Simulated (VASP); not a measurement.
# NaI (Pm-3m) in VASP: further runs

The runs below take NaI through single point, relaxation of cell and atoms, with PBE.

Program: VASP 6.6.1. These are calculated values, not measurements. Logs are shortened: lines on timing, memory, paths and dates and some standing lists are left out, and cuts for length are marked.

## 1. The cell of the first run

It takes space group Pm-3m (No. 221, cubic). The conventional cell has a = 4.075 Å, b = 4.075 Å, c = 4.075 Å, α = 90.00°, β = 90.00°, γ = 90.00°. Within 4.6 Å of Na (site symmetry m-3m) lie 8 I at 3.53 Å and 6 Na at 4.07 Å. Within 4.6 Å of I (site symmetry m-3m) lie 8 Na at 3.53 Å and 6 I at 4.07 Å.

## 2. Single point, PBE

Input file INCAR:

```
SYSTEM = NaI
ALGO     = Normal         ! electronic algorithm
EDIFF    = 1E-6           ! SCF threshold, eV
ENCUT    = 520            ! plane-wave cutoff, eV
GGA      = PE             ! functional
ISIF     = 2              ! what is computed and relaxed
ISMEAR   = 0              ! smearing method
LASPH    = .TRUE.         ! aspherical terms in the spheres
LCHARG   = .FALSE.        ! write CHGCAR
LREAL    = .FALSE.        ! projectors in reciprocal space
LWAVE    = .FALSE.        ! write WAVECAR
NBANDS   = 14             ! bands
NELM     = 80             ! most SCF steps
PREC     = Accurate       ! precision mode
SIGMA    = 0.1            ! smearing width, eV
```

Input file KPOINTS:

```
k-points
0
G
  4 4 4
  0 0 0
```

Input file POSCAR:

```
NaI
1.0
    4.0745634149      0.0000000000      0.0000000000
    0.0000000000      4.0745634149      0.0000000000
    0.0000000000      0.0000000000      4.0745634149
Na I
1 1
Direct
    0.0000000000      0.0000000000      0.0000000000
    0.5000000000      0.5000000000      0.5000000000
```

Potentials or basis: VASP PAW PBE potentials, release 64 (Na_pv, I).

On the command line:

```sh
> cat potpaw_PBE.64/Na_pv/POTCAR potpaw_PBE.64/I/POTCAR > POTCAR
> mpirun -np 1 vasp_std > vasp.out
```

OUTCAR:

```text
SYSTEM = NaI
   EDIFF = 1E-6
   ENCUT = 520
   GGA = PE
   ISIF = 2
   ISMEAR = 0
   LASPH = .TRUE.
   LREAL = .FALSE.
   NELM = 80
   PREC = Accurate

 ion  position               nearest neighbor table
   1  0.000  0.000  0.000-
   2  0.500  0.500  0.500-

  LATTYP: Found a simple cubic cell.
 ALAT       =     4.0745634149

  Lattice vectors:

 A1 = (   4.0745634149,   0.0000000000,   0.0000000000)
 A2 = (   0.0000000000,   4.0745634149,   0.0000000000)
 A3 = (   0.0000000000,   0.0000000000,   4.0745634149)

Analysis of symmetry for initial positions (statically):
=====================================================================
 Subroutine PRICEL returns:
 Original cell was already a primitive cell.

 Routine SETGRP: Setting up the symmetry group for a
 simple cubic supercell.

 Subroutine GETGRP returns: Found 48 space group operations
 (whereof 48 operations were pure point group operations)
 out of a pool of 48 trial point group operations.

The static configuration has the point symmetry O_h .

Analysis of symmetry for dynamics (positions and initial velocities):
=====================================================================
 Subroutine PRICEL returns:
 Original cell was already a primitive cell.

 Routine SETGRP: Setting up the symmetry group for a
 simple cubic supercell.

 Subroutine GETGRP returns: Found 48 space group operations
 (whereof 48 operations were pure point group operations)
 out of a pool of 48 trial point group operations.

The dynamic configuration has the point symmetry O_h .

 Subroutine INISYM returns: Found 48 space group operations
 (whereof 48 operations are pure point group operations),
 and found     1 'primitive' translations

----------------------------------------------------------------------------------------

                                     Primitive cell

  volume of cell :      67.6462

  direct lattice vectors                    reciprocal lattice vectors
     4.074563415  0.000000000  0.000000000     0.245425067  0.000000000  0.000000000
     0.000000000  4.074563415  0.000000000     0.000000000  0.245425067  0.000000000
     0.000000000  0.000000000  4.074563415     0.000000000  0.000000000  0.245425067

  length of vectors
     4.074563415  4.074563415  4.074563415     0.245425067  0.245425067  0.245425067

  position of ions in fractional coordinates (direct lattice)
     0.000000000  0.000000000  0.000000000
     0.500000000  0.500000000  0.500000000

  ion indices of the primitive-cell ions
   primitive index   ion index
                 1           1
                 2           2

----------------------------------------------------------------------------------------

 KPOINTS: k-points

Automatic generation of k-mesh.
 Grid dimensions read from file:
 generate k-points for:    4    4    4

 Generating k-lattice:

  Cartesian coordinates                     Fractional coordinates (reciprocal lattice)
     0.061356267  0.000000000  0.000000000     0.250000000  0.000000000  0.000000000
     0.000000000  0.061356267  0.000000000     0.000000000  0.250000000  0.000000000
     0.000000000  0.000000000  0.061356267     0.000000000  0.000000000  0.250000000

  Length of vectors
     0.061356267  0.061356267  0.061356267

  Shift w.r.t. Gamma in fractional coordinates (k-lattice)
     0.000000000  0.000000000  0.000000000

 Subroutine IBZKPT returns following result:
 ===========================================

 Found     10 irreducible k-points:

 Following reciprocal coordinates:
            Coordinates               Weight
  0.000000  0.000000  0.000000      1.000000
  0.250000  0.000000  0.000000      6.000000
  0.500000  0.000000  0.000000      3.000000
  0.250000  0.250000  0.000000     12.000000
  0.500000  0.250000  0.000000     12.000000
  0.500000  0.500000  0.000000      3.000000
  0.250000  0.250000  0.250000      8.000000
  0.500000  0.250000  0.250000     12.000000
  0.500000  0.500000  0.250000      6.000000
  0.500000  0.500000  0.500000      1.000000
   k-points           NKPTS =     10   k-points in BZ     NKDIM =     10   number of bands    NBANDS=     14
   number of dos      NEDOS =    301   number of ions     NIONS =      2
   total plane-waves  NPLWV =  27000
   dimension x,y,z NGX =    30 NGY =   30 NGZ =   30
   dimension x,y,z NGXF=    60 NGYF=   60 NGZF=   60
   ions per type =               1   1
   NGX,Y,Z   is equivalent  to a cutoff of  12.24, 12.24, 12.24 a.u.
   NGXF,Y,Z  is equivalent  to a cutoff of  24.48, 24.48, 24.48 a.u.
 SYSTEM =  NaI
   PREC   = accura    normal or accurate (medium, high low for compatibility)
   ISTART =      0    job   : 0-new  1-cont  2-samecut
   ICHARG =      2    charge: 1-file 2-atom 10-const
   ISPIN  =      1    spin polarized calculation?
   LNONCOLLINEAR =      F non collinear calculations
   LSORBIT =      F    spin-orbit coupling
   LASPH  =      T    aspherical Exc in radial PAW
   ENCUT  =  520.0 eV  38.22 Ry    6.18 a.u.   7.58  7.58  7.58*2*pi/ulx,y,z
   NELM   =     80;   NELMIN=  2; NELMDL= -5     # of ELM steps
   EDIFF  = 0.1E-05   stopping-criterion for ELM
   LREAL  =      F    real-space projection
   EDIFFG = 0.1E-04   stopping-criterion for IOM
   NSW    =      0    number of steps for IOM
   IBRION =     -1    ionic relax: 0-MD 1-quasi-New 2-CG
   NFREE  =      0    steps in history (QN), initial steepest desc. (CG)
   ISIF   =      2    stress and relaxation
   ISYM   =      2    0-nonsym 1-usesym 2-fastsym
   POTIM  = 0.5000    time-step for ionic-motion
   TEBEG  =    0.0;   TEEND  =   0.0 temperature during run
   PSTRESS=    0.0 pullay stress
   NELECT =      14.0000    total number of electrons
   NUPDOWN=      -1.0000    fix difference up-down
   EMIN   =  10.00;   EMAX   =-10.00  energy-range for DOS
   EFERMI =   0.00;   METHOD = LEGACY
   ISMEAR =     0;   SIGMA  =   0.10  broadening in eV -4-tet -1-fermi 0-gaus
   EFERMI_NEDOS =   21; number of points for ismear=-14 and -15
   IALGO  =     38    algorithm
   IMIX   =      4    mixing-type and parameters
     AMIX     =   0.40;   BMIX     =  1.00
     AMIX_MAG =   1.60;   BMIX_MAG =  1.00
  volume/ion in A,a.u.               =      33.82       228.25
  Fermi-wavevector in a.u.,A,eV,Ry     =   0.968359  1.829933 12.758446  0.937719
  Thomas-Fermi vector in A             =   2.098322
   LORBIT       =      0    0 simple, 1 ext, 2 COOP (PROOUT), +10 PAW based schemes
   GGA     = PE    functional components
   LHFCALC =     F    Hartree Fock is set to
   AEXX    =    0.0000 exact exchange contribution
   IVDW    =     0    specifies the selected vdW correction
   LEPSILON=     F    determine dielectric tensor
   LRPA    =     F    only Hartree local field effects (RPA)
 non-spin polarized calculation
 Gauss-broadening in eV      SIGMA  =   0.10
  energy-cutoff  :      520.00
  volume of cell :       67.65
 maximum number of plane-waves:      1856
   NGX = 15   NGY = 15   NGZ = 15

 number of electron      13.9999993 magnetization

 Free energy of the ion-electron system (eV)
  ---------------------------------------------------
  ext. energy  EPLUGINS =         0.00000000
  ---------------------------------------------------
  free energy    TOTEN  =        -5.05239927 eV

  energy without entropy =       -5.05239927  energy(sigma->0) =       -5.05239927

 E-fermi :   2.2944     XC(G=0):  -7.7640

 val. band max:        1.7608940612   @ k =   0.5000   0.5000   0.0000
 cond. band min:       4.0117702413   @ k =   0.0000   0.0000   0.0000
 fundamental gap:      2.2508761801
 Fermi energy:         2.2943734302

 k-point     1 :       0.0000    0.0000    0.0000
  band No.  band energies     occupation
      1     -21.9770      2.00000
      2     -21.9770      2.00000
      3     -21.9770      2.00000
      4      -9.9600      2.00000
      5       1.1397      2.00000
      6       1.1397      2.00000
      7       1.1397      2.00000
      8       4.0118      0.00000
      9       7.3977      0.00000
     10       7.3977      0.00000
     11      12.8131      0.00000
     12      12.8131      0.00000
     13      12.8131      0.00000
     14      13.5545      0.00000

 k-point     2 :       0.2500    0.0000    0.0000
  band No.  band energies     occupation
      1     -21.9807      2.00000
      2     -21.9767      2.00000
      3     -21.9767      2.00000
      4      -9.8131      2.00000
      5      -0.3884      2.00000
      6       1.2892      2.00000
      7       1.2892      2.00000
      8       5.1939      0.00000
      9       7.8894      0.00000
     10       8.6310      0.00000
     11      10.7031      0.00000
     12      10.7031      0.00000
     13      11.8718      0.00000
     14      12.5448      0.00000

 k-point     3 :       0.5000    0.0000    0.0000
  band No.  band energies     occupation
      1     -21.9843      2.00000
      2     -21.9763      2.00000
      3     -21.9763      2.00000
      4      -9.6527      2.00000
      5      -1.3822      2.00000
      6       1.4528      2.00000
      7       1.4528      2.00000
      8       6.3602      0.00000
      9       7.9298      0.00000
     10       8.8415      0.00000
     11       9.6355      0.00000
     12       9.6355      0.00000
     13      10.5248      0.00000
     14      14.6149      0.00000
[... 86 lines left out ...]
 k-point     9 :       0.5000    0.5000    0.2500
  band No.  band energies     occupation
      1     -21.9828      2.00000
      2     -21.9828      2.00000
      3     -21.9790      2.00000
      4      -9.2650      2.00000
      5      -0.5073      2.00000
      6      -0.5073      2.00000
      7       0.6124      2.00000
      8       5.0911      0.00000
      9       7.2132      0.00000
     10       7.2132      0.00000
     11      10.1109      0.00000
     12      11.2659      0.00000
     13      13.8037      0.00000
     14      13.8037      0.00000

 k-point    10 :       0.5000    0.5000    0.5000
  band No.  band energies     occupation
      1     -21.9823      2.00000
      2     -21.9823      2.00000
      3     -21.9823      2.00000
      4      -9.1324      2.00000
      5      -0.2512      2.00000
      6      -0.2512      2.00000
      7      -0.2512      2.00000
      8       5.9757      0.00000
      9       5.9757      0.00000
     10       5.9757      0.00000
     11       8.2238      0.00000
     12      15.1326      0.00000
     13      15.1326      0.00000
     14      15.1326      0.00000

------------------------ aborting loop because EDIFF is reached ----------------------------------------

  FORCE on cell =-STRESS in cart. coord.  units (eV):
  Direction    XX          YY          ZZ          XY          YZ          ZX
  --------------------------------------------------------------------------------------
  -------------------------------------------------------------------------------------
  Total        0.0191549      0.0191549      0.0191549      0.0000000     -0.0000000      0.0000000
  in kB        0.4536773      0.4536773      0.4536773      0.0000000     -0.0000000      0.0000000
  external PRESSURE =       0.4536773 kB  Pullay stress =       0.0000000 kB

 VOLUME and BASIS-vectors are now :
 -----------------------------------------------------------------------------
  energy-cutoff  :      520.00
  volume of cell :       67.65
      direct lattice vectors                 reciprocal lattice vectors
     4.074563415  0.000000000  0.000000000     0.245425067  0.000000000  0.000000000
     0.000000000  4.074563415  0.000000000     0.000000000  0.245425067  0.000000000
     0.000000000  0.000000000  4.074563415     0.000000000  0.000000000  0.245425067

 POSITION                                       TOTAL-FORCE (eV/Angst)
 -----------------------------------------------------------------------------------
      0.00000      0.00000      0.00000         0.000000      0.000000      0.000000
      2.03728      2.03728      2.03728         0.000000      0.000000      0.000000
 -----------------------------------------------------------------------------------
    total drift:                                0.000000     -0.000000     -0.000000

  FREE ENERGIE OF THE ION-ELECTRON SYSTEM (eV)
  ---------------------------------------------------
  free  energy   TOTEN  =        -5.0523992720 eV

  energy  without entropy=       -5.0523992720  energy(sigma->0) =       -5.05239927
```

Run time: 7.4 s. Hardware: 1 thread of Intel Xeon Platinum 8259CL at 2.50GHz (Skylake/Cascade Lake), shared host; peak memory 0.16 GiB.

What came out:

```
Free energy            : -5.0524 eV
Pressure               : 0.0 GPa
Band gap on the k mesh : 2.25 eV (least direct gap 2.82 eV)
```

Caveat: spin-orbit coupling is left out, which moves the levels of the heavy elements. A k mesh can miss the band edges.

## 3. Single point, PBE

This run uses another cell than the first one, of 33.52 Å³/atom.

Input file INCAR:

```
SYSTEM = NaI
ALGO = Normal
EDIFF = 1E-6
ENCUT = 520
GGA = PE
ISIF = 2
ISMEAR = 0
LASPH = .TRUE.
LCHARG = .FALSE.
LREAL = .FALSE.
LWAVE = .FALSE.
NBANDS = 14
NELM = 80
PREC = Accurate
SIGMA = 0.02
```

Input file KPOINTS:

```
k-points
0
G
  8 8 8
  0 0 0
```

Input file POSCAR:

```
NaI
1.0
    4.0622261350      0.0000000000      0.0000000000
    0.0000000000      4.0622261350      0.0000000000
    0.0000000000      0.0000000000      4.0622261350
Na I
1 1
Direct
    0.0000000000      0.0000000000      0.0000000000
    0.5000000000      0.5000000000      0.5000000000
```

Potentials or basis: VASP PAW PBE potentials, release 64 (Na_pv, I).

On the command line:

```sh
> cat potpaw_PBE.64/Na_pv/POTCAR potpaw_PBE.64/I/POTCAR > POTCAR
> mpirun -np 1 vasp_std > vasp.out
```

OUTCAR:

```text
SYSTEM = NaI
   EDIFF = 1E-6
   ENCUT = 520
   GGA = PE
   ISIF = 2
   ISMEAR = 0
   LASPH = .TRUE.
   LREAL = .FALSE.
   NELM = 80
   PREC = Accurate

 ion  position               nearest neighbor table
   1  0.000  0.000  0.000-
   2  0.500  0.500  0.500-

  LATTYP: Found a simple cubic cell.
 ALAT       =     4.0622261350

  Lattice vectors:

 A1 = (   4.0622261350,   0.0000000000,   0.0000000000)
[... 591 lines left out ...]

 [... further k-points ...]

------------------------ aborting loop because EDIFF is reached ----------------------------------------

  FORCE on cell =-STRESS in cart. coord.  units (eV):
  Direction    XX          YY          ZZ          XY          YZ          ZX
  --------------------------------------------------------------------------------------
  -------------------------------------------------------------------------------------
  Total        0.0048766      0.0048766      0.0048766      0.0000000     -0.0000000      0.0000000
  in kB        0.1165562      0.1165562      0.1165562      0.0000000     -0.0000000      0.0000000
  external PRESSURE =       0.1165562 kB  Pullay stress =       0.0000000 kB

 VOLUME and BASIS-vectors are now :
 -----------------------------------------------------------------------------
  energy-cutoff  :      520.00
  volume of cell :       67.03
      direct lattice vectors                 reciprocal lattice vectors
     4.062226135  0.000000000  0.000000000     0.246170441  0.000000000  0.000000000
     0.000000000  4.062226135  0.000000000     0.000000000  0.246170441  0.000000000
     0.000000000  0.000000000  4.062226135     0.000000000  0.000000000  0.246170441

 POSITION                                       TOTAL-FORCE (eV/Angst)
 -----------------------------------------------------------------------------------
      0.00000      0.00000      0.00000         0.000000      0.000000      0.000000
      2.03111      2.03111      2.03111         0.000000      0.000000      0.000000
 -----------------------------------------------------------------------------------
    total drift:                                0.000000     -0.000000     -0.000000

  FREE ENERGIE OF THE ION-ELECTRON SYSTEM (eV)
  ---------------------------------------------------
  free  energy   TOTEN  =        -5.0752073677 eV

  energy  without entropy=       -5.0752073677  energy(sigma->0) =       -5.07520737
```

stdout:

```text
POSCAR found type information on POSCAR NaI
 POSCAR found :  2 types and       2 ions
 scaLAPACK will be used
 LDA part: xc-table for (Slater+PW92), standard interpolation
 POSCAR, INCAR and KPOINTS ok, starting setup
 FFT: planning ... GRIDC
 FFT: planning ... GRID_SOFT
 FFT: planning ... GRID
 WAVECAR not read
 entering main loop
```

Run time: 18 s. Hardware: 1 thread of Intel Xeon Platinum 8259CL at 2.50GHz (Skylake/Cascade Lake), shared host; peak memory 0.18 GiB.

What came out:

| Property | Result |
| --- | --- |
| Free energy | -5.0752 eV |
| Pressure | 0.0 GPa |
| Band gap on the k mesh | 2.28 eV (least direct gap 2.82 eV) |

Caveat: spin-orbit coupling is left out, which moves the levels of the heavy elements. A k mesh can miss the band edges.

(Part 1 of 2 ends here.)
